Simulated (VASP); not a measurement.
**Ir: single point with PBE**

Crystal: Ir.

```
Ir
1.0
    -1.52391    1.52391    1.52391
     1.52391   -1.52391    1.52391
     1.52391    1.52391   -1.52391
Ir
1
Cartesian
  0.0000 0.0000 0.0000
```

This isn't the form of Ir at room conditions, which is fcc.

```yaml
Program: VASP 6.6.1
Task: single point
Functional: PBE
Potentials_or_basis: VASP PAW PBE potentials, release 64 (Ir)
Cutoff: 500 eV
k_mesh: 16 × 16 × 16
Occupations: gaussian, width 0.05 eV
Spin: no spin polarisation
Dipole_correction: no
Further_INCAR_settings: ALGO = Normal; EDIFF = 1e-06; NBANDS = 10
```

The pressure is 22.4 GPa and the band gap on the k mesh is zero (an odd number of electrons rules out a gap without spin polarisation).

Levels at points of the mesh, in eV from the Fermi level:
```csv
k point,band 1,band 2,band 3,band 4,band 5,band 6,band 7,band 8
"(0.00, 0.00, 0.00)",-10.85,-3.72,-3.72,-3.72,-0.56,-0.56,16.97,16.97
"(0.50, 0.00, 0.00)",-7.74,-5.62,-0.73,-0.11,-0.03,2.38,8.31,13.09
"(0.50, 0.50, 0.50)",-7.31,-7.31,1.63,1.63,1.63,8.05,8.05,8.05
```

Run time: 15 s on 1 thread of Intel Xeon 8481C, with other jobs on the host, peak memory 0.14 GiB.

Caveat: the cell stands under pressure; spin-orbit coupling is left out, which moves the levels of the heavy elements.
